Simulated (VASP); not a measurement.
**SnSe: single point with PBEsol**

Crystal: SnSe.

```
Sn Se
1.0
     5.07478    0.00000    0.00000
    -2.53739    4.39489    0.00000
     0.00000    0.00000    6.17368
Sn Se
2 2
Direct
  0.33333 0.66667 0.96086
  0.66667 0.33333 0.46086
  0.33333 0.66667 0.41414
  0.66667 0.33333 0.91414
```

```yaml
Program: VASP 6.6.1
Task: single point
Functional: PBEsol
Potentials_or_basis: VASP PAW PBE potentials, release 64 (Sn_d, Se)
Cutoff: 500 eV
k_mesh: 6 × 6 × 2
Occupations: gaussian, width 0.01 eV
Spin: no spin polarisation
```

```
Pressure               : -0.4 GPa
Largest force          : 0.130 eV/Å
Band gap on the k mesh : 0.82 eV
```

Forces in eV/Å, atoms in the order of the input:
```
Sn   0.000  0.000  0.130
Sn   0.000  0.000  0.130
Se   0.000  0.000 -0.130
Se   0.000  0.000 -0.130
```

Stress tensor (GPa, compression positive):
```
-1.71  0.00  0.00
 0.00 -1.71  0.00
 0.00  0.00  2.15
```

Levels at points of the mesh, in eV from the valence-band top:
```
           k point  band 18  band 19  band 20  band 21  band 22  band 23
(0.00, 0.00, 0.00)    -2.29    -2.29    -2.29     1.03     1.03     2.63
(0.50, 0.00, 0.00)    -2.64    -2.13    -0.76     2.10     2.87     2.94
(0.00, 0.00, 0.50)    -2.98    -1.64    -1.64     1.51     1.51     1.51
(0.50, 0.00, 0.50)    -2.49    -0.85    -0.85     0.98     0.98     2.72
```

Run time: 56 s on 1 thread of Intel Xeon 8481C, with other jobs on the host, peak memory 0.26 GiB.

Caveat: the k points lie up to 0.51 Å⁻¹ apart; the structure was generated, so it needn't be the stable form of SnSe; the PAW data sets were made with another functional, which shifts forces and pressure a little; spin-orbit coupling is left out, which moves the levels of the heavy elements. A k mesh can miss the band edges.
